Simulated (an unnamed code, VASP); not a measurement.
## One calculation of TiAl3, two programs

```
Ti Al
1.0
    -3.94796    0.00000    0.00000
     0.00000    3.94796    3.94796
     0.00000    3.94796   -3.94796
Ti Al
2 6
Direct
  0.00000 0.98642 0.98642
  0.00000 0.51358 0.51358
  0.50000 0.74536 0.75464
  0.50000 0.25464 0.24536
  0.50000 0.74536 0.24536
  0.50000 0.25464 0.75464
  0.00000 0.49080 0.00920
  0.00000 0.00920 0.49080
```

Change from the starting cell: mode 4 frozen in at -0.107 Å and mode 18 at -0.037 Å (largest displacements).

Alike in both runs: task single point; functional PBEsol; k mesh 10 × 8 × 8; occupations gaussian, width 0.15 eV; no spin polarisation.

```csv
,VASP,unnamed code
version,VASP 6.6.1,unnamed code
potentials or method,"VASP PAW PBE potentials, release 64 (Ti_sv, Al)","scalar-relativistic, plane waves, PAW"
plane-wave cutoff (eV),550,520
valence electrons in the cell,42,42
```

VASP gave:

| Quantity | Value |
| --- | --- |
| gap on the k mesh at the Fermi level (eV) | none |
| pressure (GPa) | 0.5 |
| traceless stress, the component that is largest in VASP (GPa) | 0.61 |
| rms of the force components (eV/Å) | 0.217 |

Which values does the unnamed code return?

gap on the k mesh at the Fermi level (eV): none; pressure (GPa): 0.4; traceless stress, the component that is largest in VASP (GPa): 0.61; rms of the force components (eV/Å): 0.216.

VASP's potentials were made for PBE, not for PBEsol, and the unnamed code warns of the same on its side. Atom by atom the forces differ by 0.001 eV/Å (rms over components). A gap of «none» marks a metal or a gap that the smearing closes.

How long it took:

- unnamed code: 21 s of wall time on 4 threads of an Arm Neoverse V1, started by `dft run input.yaml --threads 4 --pin off --max-ram 8192MiB --backend cpu --events-out ev --progress --plain --runs-dir out`.

Each run was timed once on a shared host, so it is rough. A time includes anything else that the run computed. The unnamed code was a development build. These times show the scale of the cost.
